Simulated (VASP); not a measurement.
# Si (a cell with a defect) in VASP: notebook, part 2 of 2

VASP 6.6.1.

### Step 5. Single point, PBEsol

Contents of INCAR:

```
SYSTEM = Si
PREC = Accurate
ENCUT = 400
EDIFF = 1E-6
ISMEAR = 0
SIGMA = 0.05
LREAL = .FALSE.
LASPH = .TRUE.
NELM = 120
ALGO = Normal
ISIF = 2
LWAVE = .FALSE.
LCHARG = .FALSE.
GGA = PS
NBANDS = 48
GGA_COMPAT = .FALSE.
```

Contents of KPOINTS:

```
Automatic mesh
0
G
  2 2 2
  0 0 0
```

Contents of POSCAR:

```
Si
1.0
    0.0000000000      5.4300000000      5.4300000000
    5.4300000000      0.0000000000      5.4300000000
    5.4300000000      5.4300000000      0.0000000000
Si
17
Direct
    0.0184420810      0.0171652855     -0.0403151934
    0.1315995396      0.1306993554      0.1074286372
   -0.0257539595     -0.0270755064      0.4744290976
    0.1011884899      0.1001903315      0.6013816759
    0.0050534070      0.5020108656      0.0035926335
    0.1350089319      0.6232901473      0.1249168508
    0.0185663904      0.4584601289      0.5187894107
    0.1320503683      0.6060052486      0.6322463168
    0.5029346225      0.0041311234      0.0031340700
    0.6244947514      0.1335358195      0.1247102210
    0.4594898711      0.0171629834      0.5186574586
    0.6072474217      0.1307032228      0.6317958564
    0.5097530387      0.5082834254      0.0099637201
    0.6337727440      0.6328841621      0.1339465930
    0.5033979742      0.5020187845      0.5052287293
    0.6246975138      0.6232905157      0.6352194291
    0.8371688766      0.8360241252      0.3373670350
```

Potentials or basis: VASP PAW PBE potentials, release 64 (Si).

Launch:

```sh
> cat potpaw_PBE.64/Si/POTCAR > POTCAR
> mpirun -np 1 vasp_std > vasp.out
```

OUTCAR:

```text
SYSTEM = Si
   PREC = Accurate
   ENCUT = 400
   EDIFF = 1E-6
   ISMEAR = 0
   LREAL = .FALSE.
   LASPH = .TRUE.
   NELM = 120
   ISIF = 2
   GGA = PS

 ion  position               nearest neighbor table
   1  0.018  0.017  0.960-   4 2.30   2 2.35  17 2.48   6 2.48  10 2.48
   2  0.132  0.131  0.107-   9 2.33   5 2.33   3 2.35   1 2.35
   3  0.974  0.973  0.474-   2 2.35  12 2.35   8 2.35   4 2.39  17 2.58
   4  0.101  0.100  0.601-   1 2.30  11 2.30   7 2.30   3 2.39
   5  0.005  0.502  0.004-  14 2.33   2 2.33   8 2.33   6 2.34
   6  0.135  0.623  0.125-   5 2.34  13 2.35  17 2.40   7 2.48   1 2.48
[... 615 lines left out ...]
  in kB       24.3192122     24.2118204     24.3120800     -4.5244234     -4.5222444     -4.5574459
  external PRESSURE =      24.2810375 kB  Pullay stress =       0.0000000 kB

 VOLUME and BASIS-vectors are now :
 -----------------------------------------------------------------------------
  energy-cutoff  :      400.00
  volume of cell :      320.21
      direct lattice vectors                 reciprocal lattice vectors
     0.000000000  5.430000000  5.430000000    -0.092081031  0.092081031  0.092081031
     5.430000000  0.000000000  5.430000000     0.092081031 -0.092081031  0.092081031
     5.430000000  5.430000000  0.000000000     0.092081031  0.092081031 -0.092081031

 POSITION                                       TOTAL-FORCE (eV/Angst)
 -----------------------------------------------------------------------------------
      5.30430      5.31123      0.19335         0.010940      0.008427     -0.004727
      1.29303      1.29792      1.42428         0.003287      0.004630      0.006151
      7.85913      7.86631     10.57314        -0.004232     -0.005850     -0.004546
      3.80954      3.81496      1.09349        -0.003454     -0.008292     -0.003226
      2.74543      0.04695      2.75336         0.005995     -0.004843     -0.002124
      4.06276      1.41140      4.11756        -0.013546     -0.004580     -0.003931
[... 9 lines left out ...]
      6.83371      6.84135      6.77658        -0.004192     -0.004759     -0.013109
      6.37151      6.37773      9.08544        -0.002958     -0.002164     -0.003384
 -----------------------------------------------------------------------------------
    total drift:                               -0.000124     -0.000123     -0.000120

  FREE ENERGIE OF THE ION-ELECTRON SYSTEM (eV)
  ---------------------------------------------------
  free  energy   TOTEN  =       -93.6647741873 eV

  energy  without entropy=      -93.6543612188  energy(sigma->0) =      -93.65956770
```

OSZICAR:

```text
N       E                     dE             d eps       ncg     rms          rms(c)
DAV:   1     0.131744744198E+03    0.13174E+03   -0.22365E+04   768   0.949E+02
DAV:   2    -0.829848128974E+02   -0.21473E+03   -0.20399E+03   944   0.158E+02
DAV:   3    -0.952494359482E+02   -0.12265E+02   -0.12025E+02   992   0.341E+01
DAV:   4    -0.954838261381E+02   -0.23439E+00   -0.23361E+00   960   0.585E+00
DAV:   5    -0.954896039457E+02   -0.57778E-02   -0.57757E-02   968   0.840E-01    0.147E+01
DAV:   6    -0.941884783769E+02    0.13011E+01   -0.93591E-01   912   0.292E+00    0.878E+00
DAV:   7    -0.936622848535E+02    0.52619E+00   -0.11794E+00   888   0.317E+00    0.961E-01
DAV:   8    -0.936652817571E+02   -0.29969E-02   -0.73339E-02   952   0.989E-01    0.478E-01
DAV:   9    -0.936644408804E+02    0.84088E-03   -0.66942E-03   912   0.277E-01    0.266E-01
DAV:  10    -0.936646664220E+02   -0.22554E-03   -0.12378E-03   912   0.119E-01    0.107E-01
DAV:  11    -0.936647674275E+02   -0.10101E-03   -0.18155E-04   896   0.487E-02    0.381E-02
DAV:  12    -0.936647732946E+02   -0.58671E-05   -0.21162E-05   952   0.160E-02    0.920E-03
DAV:  13    -0.936647741873E+02   -0.89263E-06   -0.24826E-06   760   0.586E-03
   1 F= -.93664774E+02 E0= -.93659568E+02  d E =-.104130E-01
```

Wall time 91 s (1 thread of Intel Xeon 8481C, shared host); peak memory 0.34 GiB.

Results:

```yaml
Free_energy: -93.6648 eV
Pressure: 2.4 GPa
Largest_force: 0.015 eV/Å
Band_gap_on_the_k_mesh: zero (bands 34 and 35 overlap by 0.09 eV)
```

Forces on the atoms (eV/Å):
```
Si   0.011  0.008 -0.005
Si   0.003  0.005  0.006
Si  -0.004 -0.006 -0.005
Si  -0.003 -0.008 -0.003
Si   0.006 -0.005 -0.002
Si  -0.014 -0.005 -0.004
Si   0.005  0.000  0.005
Si   0.002  0.000  0.002
Si  -0.005  0.009 -0.004
Si   0.001 -0.011  0.001
Si  -0.005  0.008  0.011
Si   0.006  0.004  0.003
Si   0.006  0.007  0.006
Si  -0.001  0.004 -0.001
Si  -0.002 -0.005  0.006
Si  -0.004 -0.005 -0.013
Si  -0.003 -0.002 -0.003
```

Levels at points of the mesh, in eV from the Fermi level:
```csv
k point,band 30,band 31,band 32,band 33,band 34,band 35,band 36,band 37,band 38,band 39
"(0.00, 0.00, 0.00)",-1.39,-1.11,-0.66,-0.66,-0.44,-0.08,-0.08,0.23,0.23,0.79
"(0.50, 0.00, 0.00)",-1.39,-1.32,-1.29,-0.82,-0.16,0.19,0.68,0.90,1.02,1.31
"(0.00, 0.50, 0.00)",-1.39,-1.32,-1.29,-0.82,-0.16,0.19,0.68,0.90,1.02,1.31
"(0.00, 0.00, 0.50)",-1.39,-1.32,-1.29,-0.82,-0.16,0.19,0.68,0.90,1.02,1.31
"(0.50, 0.50, 0.50)",-1.31,-1.31,-1.24,-1.24,-0.27,0.35,0.35,1.17,1.17,1.21
"(0.50, 0.50, 0.00)",-1.89,-1.83,-1.65,-0.76,0.01,0.39,1.28,1.46,1.57,1.90
"(0.00, 0.50, 0.50)",-1.89,-1.83,-1.65,-0.76,0.01,0.39,1.28,1.46,1.57,1.90
"(0.50, 0.00, 0.50)",-1.89,-1.83,-1.65,-0.77,0.01,0.39,1.28,1.46,1.57,1.90
```

Caveat: the k points lie up to 0.50 Å⁻¹ apart; the PAW data sets were made with another functional, which shifts forces and pressure a little.

### Step 6. Single point, PBEsol

Contents of INCAR:

```
ALGO     = Normal         # electronic algorithm
EDIFF    = 1E-6           # SCF threshold, eV
ENCUT    = 400            # plane-wave cutoff, eV
GGA      = PS             # functional
GGA_COMPAT= F            
ISIF     = 2              # what is computed and relaxed
ISMEAR   = 0              # smearing method
LASPH    = T              # aspherical terms in the spheres
LCHARG   = F              # write CHGCAR
LREAL    = F              # projectors in reciprocal space
LWAVE    = F              # write WAVECAR
NBANDS   = 48             # bands
NELM     = 120            # most SCF steps
PREC     = Accurate       # precision mode
SIGMA    = 0.05           # smearing width, eV
```

Contents of KPOINTS:

```
k-points
0
Gamma
  2 2 2
```

Contents of POSCAR:

```
Si
1.0
    0.0000000000      5.4300000000      5.4300000000
    5.4300000000      0.0000000000      5.4300000000
    5.4300000000      5.4300000000      0.0000000000
Si
17
Direct
   -0.0258766114     -0.0269248619      0.0725817680
    0.1314775322      0.1303808471      0.1244583794
    0.0171812155      0.0161440147      0.4985541436
    0.1007293738      0.0997614180      0.6907459484
    0.0077430939      0.5016664825     -0.0162779006
    0.1317436464      0.6061922652      0.1263528545
    0.0175334254      0.4597921731      0.5005971455
    0.1380422652      0.6221901473      0.6113056169
    0.5027590239      0.0066643646     -0.0163080110
    0.6072350829      0.1306883057      0.1263428177
    0.4607805709      0.0165689687      0.5005752302
    0.6232146409      0.1370547882      0.6112739411
    0.5028604972      0.5018076427     -0.0154511050
    0.6367245856      0.6356448435      0.0877595764
    0.5119284530      0.5109470534      0.4609299263
    0.6230239411      0.6220648250      0.6122545120
    0.8340860958      0.8331209024      0.4924665746
```

Potentials or basis: VASP PAW PBE potentials, release 64 (Si).

Launch:

```sh
> cat potpaw_PBE.64/Si/POTCAR > POTCAR
> mpirun -np 1 vasp_std > vasp.out
```

Run time: 64 s. Hardware: 1 thread of Intel Xeon 8481C, shared host; peak memory 0.34 GiB.

It converged, with:

```yaml
Free_energy: -93.6608 eV
Pressure: 2.5 GPa
Largest_force: 0.073 eV/Å
Band_gap_on_the_k_mesh: zero (bands 34 and 35 overlap by 0.06 eV)
```

Forces on the atoms (eV/Å):
```
Si   0.022  0.022 -0.018
Si   0.004  0.004  0.008
Si   0.020  0.020  0.019
Si   0.022  0.024 -0.013
Si  -0.001 -0.010 -0.004
Si  -0.010 -0.001 -0.004
Si  -0.009  0.000 -0.005
Si   0.004 -0.013 -0.003
Si  -0.010 -0.001 -0.004
Si  -0.001 -0.010 -0.003
Si   0.001 -0.010 -0.007
Si  -0.012  0.004 -0.003
Si  -0.003 -0.003  0.003
Si   0.009  0.008 -0.015
Si   0.005  0.006 -0.011
Si   0.001  0.002  0.020
Si  -0.043 -0.041  0.043
```

Stress tensor (GPa, compression positive):
```
 2.46 -0.49  0.54
-0.49  2.46  0.54
 0.54  0.54  2.50
```

Levels at points of the mesh, in eV from the Fermi level:
| k point | band 32 | band 33 | band 34 | band 35 | band 36 | band 37 |
| --- | --- | --- | --- | --- | --- | --- |
| (0.00, 0.00, 0.00) | -0.63 | -0.63 | -0.41 | -0.05 | -0.04 | 0.26 |
| (0.50, 0.00, 0.00) | -1.26 | -0.80 | -0.15 | 0.23 | 0.69 | 0.93 |
| (0.00, 0.50, 0.00) | -1.26 | -0.80 | -0.15 | 0.23 | 0.69 | 0.93 |
| (0.00, 0.00, 0.50) | -1.21 | -1.21 | -0.22 | 0.38 | 0.39 | 1.20 |
| (0.50, 0.50, 0.50) | -1.27 | -0.80 | -0.16 | 0.23 | 0.69 | 0.93 |
| (0.50, 0.50, 0.00) | -1.62 | -0.71 | 0.01 | 0.42 | 1.33 | 1.49 |
| (0.00, 0.50, 0.50) | -1.62 | -0.69 | 0.01 | 0.43 | 1.33 | 1.50 |
| (0.50, 0.00, 0.50) | -1.62 | -0.69 | 0.01 | 0.43 | 1.33 | 1.50 |

Caveat: the k points lie up to 0.50 Å⁻¹ apart; the PAW data sets were made with another functional, which shifts forces and pressure a little.

### Step 7. The runs side by side

```csv
cell,gap on the mesh (eV),pressure (GPa),largest force (eV/Å)
"as given, atomic positions A",none,2.4,0.02
"as given, atomic positions B",0.07,2.8,0.05
"as given, atomic positions C",0.02,3.0,0.06
"as given, atomic positions D",none,2.4,0.01
"as given, atomic positions E",none,2.5,0.07
```

Alike in all rows: task single point; level PBEsol; potentials or basis VASP PAW PBE potentials, release 64 (Si); no spin polarisation; k mesh 2 × 2 × 2; cutoff (eV) 400; smearing gaussian 0.05 eV.

Caveats: all runs use coarse meshes; the PAW data sets were made with another functional, which shifts forces and pressure a little.

Total energies depend on the potentials used, so only differences within one code and one set of settings carry meaning.
